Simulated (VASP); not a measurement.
# GaN (P6_3mc) in VASP: single point with LDA

Aim: the single point of GaN with LDA.

All numbers are computed with VASP 6.6.1; they aren't measurements. Logs are shortened: lines on timing, memory, paths and dates and some standing lists are left out, and cuts for length are marked.

### Step 1. The cell of the first run

It takes space group P6_3mc (No. 186, hexagonal). The conventional cell has a = 3.189 Å, b = 3.189 Å, c = 5.192 Å, α = 90.00°, β = 90.00°, γ = 120.00°. Within 2.6 Å of Ga (site symmetry 3m) lie 4 N at 1.95 to 1.96 Å. N (site symmetry 3m) has 4 Ga at 1.95 to 1.96 Å within 2.6 Å.

### Step 2. Single point, LDA

Contents of INCAR:

```
SYSTEM = GaN
PREC = Accurate ; ENCUT = 600
EDIFF = 1E-6 ; ISMEAR = 0
SIGMA = 0.02 ; LREAL = .FALSE.
LASPH = .TRUE. ; NELM = 120
ALGO = Normal ; ISIF = 2
LWAVE = .FALSE. ; LCHARG = .FALSE.
NBANDS = 26 ; GGA_COMPAT = .FALSE.
```

Contents of KPOINTS:

```
Automatic mesh
0
G
  12 12 6
  0 0 0
```

Contents of POSCAR:

```
GaN
1.0
    3.1889304016      0.0000000000      0.0000000000
   -1.5944652008      2.7616947387      0.0000000000
    0.0000000000      0.0000000000      5.1923572500
Ga N
2 2
Direct
    0.6666666667      0.3333333333      0.4991430255
    0.3333333333      0.6666666667      0.9991430255
    0.6666666667      0.3333333333      0.8758569745
    0.3333333333      0.6666666667      0.3758569745
```

Potentials or basis: VASP PAW LDA potentials, release 64 (Ga_d, N).

Command:

```bash
> cat potpaw_LDA.64/Ga_d/POTCAR potpaw_LDA.64/N/POTCAR > POTCAR
> mpirun -np 1 vasp_std > vasp.out
```

OUTCAR:

```text
SYSTEM = GaN
   PREC = Accurate
   ENCUT = 600
   EDIFF = 1E-6
   ISMEAR = 0
   LREAL = .FALSE.
   LASPH = .TRUE.
   NELM = 120
   ISIF = 2

 ion  position               nearest neighbor table
   1  0.667  0.333  0.499-   4 1.95   4 1.95   4 1.95   3 1.96
   2  0.333  0.667  0.999-   3 1.95   3 1.95   3 1.95   4 1.96
   3  0.667  0.333  0.876-   2 1.95   2 1.95   2 1.95   1 1.96
   4  0.333  0.667  0.376-   1 1.95   1 1.95   1 1.95   2 1.96

  LATTYP: Found a hexagonal cell.
 ALAT       =     3.1889304016
 C/A-ratio  =     1.6282441434

  Lattice vectors:

 A1 = (   3.1889304016,   0.0000000000,   0.0000000000)
 A2 = (  -1.5944652008,   2.7616947387,   0.0000000000)
 A3 = (   0.0000000000,   0.0000000000,   5.1923572500)

Analysis of symmetry for initial positions (statically):
=====================================================================
 Subroutine PRICEL returns:
 Original cell was already a primitive cell.

 Routine SETGRP: Setting up the symmetry group for a
 hexagonal supercell.

 Subroutine GETGRP returns: Found 12 space group operations
 (whereof  6 operations were pure point group operations)
 out of a pool of 24 trial point group operations.

The static configuration has the point symmetry C_3v.
 The point group associated with its full space group is C_6v.

Analysis of symmetry for dynamics (positions and initial velocities):
=====================================================================
 Subroutine PRICEL returns:
 Original cell was already a primitive cell.

 Routine SETGRP: Setting up the symmetry group for a
 hexagonal supercell.

 Subroutine GETGRP returns: Found 12 space group operations
 (whereof  6 operations were pure point group operations)
 out of a pool of 24 trial point group operations.

The dynamic configuration has the point symmetry C_3v.
 The point group associated with its full space group is C_6v.

 Subroutine INISYM returns: Found 12 space group operations
 (whereof  6 operations are pure point group operations),
 and found     1 'primitive' translations

----------------------------------------------------------------------------------------

                                     Primitive cell

  volume of cell :      45.7283

  direct lattice vectors                    reciprocal lattice vectors
     3.188930402  0.000000000  0.000000000     0.313584768  0.181048250  0.000000000
    -1.594465201  2.761694739  0.000000000     0.000000000  0.362096500  0.000000000
     0.000000000  0.000000000  5.192357250     0.000000000  0.000000000  0.192590754

  length of vectors
     3.188930402  3.188930402  5.192357250     0.362096500  0.362096500  0.192590754

  position of ions in fractional coordinates (direct lattice)
     0.666666667  0.333333333  0.499143025
     0.333333333  0.666666667  0.999143025
     0.666666667  0.333333333  0.875856975
     0.333333333  0.666666667  0.375856975

  ion indices of the primitive-cell ions
   primitive index   ion index
                 1           1
                 2           2
                 3           3
                 4           4

----------------------------------------------------------------------------------------

 KPOINTS: Automatic mesh

Automatic generation of k-mesh.
 Grid dimensions read from file:
 generate k-points for:   12   12    6

 Generating k-lattice:

  Cartesian coordinates                     Fractional coordinates (reciprocal lattice)
     0.026132064  0.015087354  0.000000000     0.083333333  0.000000000  0.000000000
     0.000000000  0.030174708  0.000000000     0.000000000  0.083333333  0.000000000
     0.000000000  0.000000000  0.032098459     0.000000000  0.000000000  0.166666667

  Length of vectors
     0.030174708  0.030174708  0.032098459

  Shift w.r.t. Gamma in fractional coordinates (k-lattice)
     0.000000000  0.000000000  0.000000000

 Subroutine IBZKPT returns following result:
 ===========================================

 Found     76 irreducible k-points:

 Following reciprocal coordinates:
            Coordinates               Weight
  0.000000  0.000000  0.000000      1.000000
  0.083333  0.000000  0.000000      6.000000
  0.166667 -0.000000  0.000000      6.000000
  0.250000  0.000000  0.000000      6.000000
  0.333333 -0.000000  0.000000      6.000000
  0.416667  0.000000  0.000000      6.000000
[... 16 lines left out ...]
  0.250000  0.000000  0.166667     12.000000
  0.333333 -0.000000  0.166667     12.000000
 [... further k-points ...]
   k-points           NKPTS =     76   k-points in BZ     NKDIM =     76   number of bands    NBANDS=     26
   number of dos      NEDOS =    301   number of ions     NIONS =      4
   total plane-waves  NPLWV =  32928
   dimension x,y,z NGX =    28 NGY =   28 NGZ =   42
   dimension x,y,z NGXF=    56 NGYF=   56 NGZF=   84
   ions per type =               2   2
   NGX,Y,Z   is equivalent  to a cutoff of  14.60, 14.60, 13.45 a.u.
   NGXF,Y,Z  is equivalent  to a cutoff of  29.19, 29.19, 26.89 a.u.
 SYSTEM =  GaN
   PREC   = accura    normal or accurate (medium, high low for compatibility)
   ISTART =      0    job   : 0-new  1-cont  2-samecut
   ICHARG =      2    charge: 1-file 2-atom 10-const
   ISPIN  =      1    spin polarized calculation?
   LNONCOLLINEAR =      F non collinear calculations
   LSORBIT =      F    spin-orbit coupling
   LASPH  =      T    aspherical Exc in radial PAW
   ENCUT  =  600.0 eV  44.10 Ry    6.64 a.u.   6.37  6.37 10.37*2*pi/ulx,y,z
   NELM   =    120;   NELMIN=  2; NELMDL= -5     # of ELM steps
   EDIFF  = 0.1E-05   stopping-criterion for ELM
   LREAL  =      F    real-space projection
   EDIFFG = 0.1E-04   stopping-criterion for IOM
   NSW    =      0    number of steps for IOM
   IBRION =     -1    ionic relax: 0-MD 1-quasi-New 2-CG
   NFREE  =      0    steps in history (QN), initial steepest desc. (CG)
   ISIF   =      2    stress and relaxation
   ISYM   =      2    0-nonsym 1-usesym 2-fastsym
   POTIM  = 0.5000    time-step for ionic-motion
   TEBEG  =    0.0;   TEEND  =   0.0 temperature during run
   PSTRESS=    0.0 pullay stress
   NELECT =      36.0000    total number of electrons
   NUPDOWN=      -1.0000    fix difference up-down
   EMIN   =  10.00;   EMAX   =-10.00  energy-range for DOS
   EFERMI =   0.00;   METHOD = LEGACY
   ISMEAR =     0;   SIGMA  =   0.02  broadening in eV -4-tet -1-fermi 0-gaus
   EFERMI_NEDOS =   21; number of points for ismear=-14 and -15
   IALGO  =     38    algorithm
   IMIX   =      4    mixing-type and parameters
     AMIX     =   0.40;   BMIX     =  1.00
     AMIX_MAG =   1.60;   BMIX_MAG =  1.00
  volume/ion in A,a.u.               =      11.43        77.15
  Fermi-wavevector in a.u.,A,eV,Ry     =   1.511636  2.856578 31.089905  2.285044
  Thomas-Fermi vector in A             =   2.621667
   LORBIT       =      0    0 simple, 1 ext, 2 COOP (PROOUT), +10 PAW based schemes
   GGA     = CA    functional components
   LHFCALC =     F    Hartree Fock is set to
   AEXX    =    0.0000 exact exchange contribution
   IVDW    =     0    specifies the selected vdW correction
   LEPSILON=     F    determine dielectric tensor
   LRPA    =     F    only Hartree local field effects (RPA)
 non-spin polarized calculation
 Gauss-broadening in eV      SIGMA  =   0.02
  energy-cutoff  :      600.00
  volume of cell :       45.73
 maximum number of plane-waves:      1550
 NGX is ok and might be reduce to    28

 number of electron      35.9999996 magnetization

 Free energy of the ion-electron system (eV)
  ---------------------------------------------------
  ext. energy  EPLUGINS =         0.00000000
  ---------------------------------------------------
  free energy    TOTEN  =       -27.89002333 eV

  energy without entropy =      -27.89002333  energy(sigma->0) =      -27.89002333

 E-fermi :   5.1480     XC(G=0): -12.1167

 val. band max:        5.0576286120   @ k =   0.0000   0.0000   0.0000
 cond. band min:       6.9794250028   @ k =   0.0000   0.0000   0.0000
 fundamental gap:      1.9217963908
 Fermi energy:         5.1480419755

 k-point     1 :       0.0000    0.0000    0.0000
  band No.  band energies     occupation
      1     -10.7834      2.00000
      2      -9.9221      2.00000
      3      -8.4925      2.00000
      4      -8.4770      2.00000
      5      -8.4770      2.00000
      6      -8.4165      2.00000
[... 18 lines left out ...]
     25      16.5774      0.00000
     26      16.5774      0.00000

 k-point     2 :       0.0833    0.0000    0.0000
  band No.  band energies     occupation
      1     -10.7142      2.00000
      2      -9.9059      2.00000
      3      -8.4862      2.00000
      4      -8.4669      2.00000
      5      -8.4535      2.00000
      6      -8.4090      2.00000
[... 18 lines left out ...]
     25      16.2299      0.00000
     26      16.7316      0.00000

 k-point     3 :       0.1667   -0.0000    0.0000
  band No.  band energies     occupation
      1     -10.5277      2.00000
      2      -9.8667      2.00000
      3      -8.4620      2.00000
      4      -8.4424      2.00000
      5      -8.3965      2.00000
      6      -8.3656      2.00000
[... 18 lines left out ...]
     25      16.2406      0.00000
     26      17.0929      0.00000

 k-point     4 :       0.2500    0.0000    0.0000
  band No.  band energies     occupation
      1     -10.2877      2.00000
      2      -9.8251      2.00000
      3      -8.4372      2.00000
      4      -8.4182      2.00000
      5      -8.3541      2.00000
      6      -8.3148      2.00000
[... 18 lines left out ...]
     25      16.3183      0.00000
     26      17.5672      0.00000
[... 496 lines left out ...]
      1     -10.4578      2.00000
      2      -9.8816      2.00000
      3      -8.4586      2.00000
      4      -8.4391      2.00000
      5      -8.4004      2.00000
      6      -8.3725      2.00000
[... 18 lines left out ...]
     25      15.8528      0.00000
     26      16.8855      0.00000

 k-point    23 :       0.2500    0.0000    0.1667
  band No.  band energies     occupation
      1     -10.2330      2.00000
      2      -9.8326      2.00000
      3      -8.4379      2.00000
      4      -8.4119      2.00000
      5      -8.3674      2.00000
      6      -8.3222      2.00000
[... 18 lines left out ...]
     25      15.9777      0.00000
     26      17.4041      0.00000

 k-point    24 :       0.3333   -0.0000    0.1667
  band No.  band energies     occupation
      1     -10.0447      2.00000
      2      -9.7977      2.00000
      3      -8.4297      2.00000
      4      -8.3963      2.00000
      5      -8.3408      2.00000
      6      -8.2739      2.00000
[... 18 lines left out ...]
     25      16.2169      0.00000
     26      17.9656      0.00000

 [... further k-points ...]

------------------------ aborting loop because EDIFF is reached ----------------------------------------

  FORCE on cell =-STRESS in cart. coord.  units (eV):
  Direction    XX          YY          ZZ          XY          YZ          ZX
  --------------------------------------------------------------------------------------
  -------------------------------------------------------------------------------------
  Total       -1.5912184     -1.5912184     -1.4960304      0.0000000      0.0000000      0.0000000
  in kB      -55.7513115    -55.7513115    -52.4162221      0.0000000      0.0000000      0.0000000
  external PRESSURE =     -54.6396150 kB  Pullay stress =       0.0000000 kB

 VOLUME and BASIS-vectors are now :
 -----------------------------------------------------------------------------
  energy-cutoff  :      600.00
  volume of cell :       45.73
      direct lattice vectors                 reciprocal lattice vectors
     3.188930402  0.000000000  0.000000000     0.313584768  0.181048250  0.000000000
    -1.594465201  2.761694739  0.000000000     0.000000000  0.362096500  0.000000000
     0.000000000  0.000000000  5.192357250     0.000000000  0.000000000  0.192590754

 POSITION                                       TOTAL-FORCE (eV/Angst)
 -----------------------------------------------------------------------------------
      1.59447      0.92056      2.59173        -0.000000      0.000000      0.000802
     -0.00000      1.84113      5.18791         0.000000      0.000000      0.000802
      1.59447      0.92056      4.54776        -0.000000      0.000000     -0.000802
     -0.00000      1.84113      1.95158         0.000000     -0.000000     -0.000802
 -----------------------------------------------------------------------------------
    total drift:                               -0.000000     -0.000000     -0.000350

  FREE ENERGIE OF THE ION-ELECTRON SYSTEM (eV)
  ---------------------------------------------------
  free  energy   TOTEN  =       -27.8900233307 eV

  energy  without entropy=      -27.8900233307  energy(sigma->0) =      -27.89002333
```

Wall time 2.4 min (1 thread of Intel Xeon 8481C, shared host); peak memory 0.22 GiB.

What came out:

```yaml
Free_energy: -27.8900 eV
Pressure: -5.5 GPa
Band_gap_on_the_k_mesh: 1.92 eV
```

Caveat: the cell stands under tension.
